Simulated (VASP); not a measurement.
The system is CdTe.

```xyz
2
Lattice="0.0000 3.2690 3.2690 3.2447 0.0243 3.2447 3.2447 3.2447 0.0243" Properties=species:S:1:pos:R:3 pbc="T T T"
Cd    0.0000    0.0000    0.0000
Te    4.8670    4.9035    4.9035
```

Base run:

- Program: VASP 6.6.1
- Functional: revPBE
- Potentials or basis: VASP PAW PBE potentials, release 64 (Cd, Te)
- Cutoff: 500 eV
- k mesh: 8 × 8 × 8
- Occupations: gaussian, width 0.05 eV
- Spin: no spin polarisation

Its results: band gap on the k mesh 0.85 eV; pressure 3.7 GPa; largest force 0.103 eV/Å.

Q: The run is repeated on the same cell with these changes: functional from revPBE to PBEsol. What comes out?

A: Band gap on the k mesh 0.63 eV; pressure 0.2 GPa; largest force 0.088 eV/Å.

PBEsol binds more tightly than revPBE, so the same cell stands under less pressure.

Caveats: the PAW data sets were made with another functional, which shifts forces and pressure a little; spin-orbit coupling is left out, which moves the levels of the heavy elements; the cell stands under pressure (at least some runs).

Wall times with 2 atoms in the input: revPBE single point, 96 s; PBEsol single point, 1.9 min. They ran on one MPI rank of AMD EPYC 9R45 (Zen 5). Launch command: `mpirun -np 1 vasp_std > vasp.out`. Each time covers all that its run computed. The hosts were shared, so the times are rough.
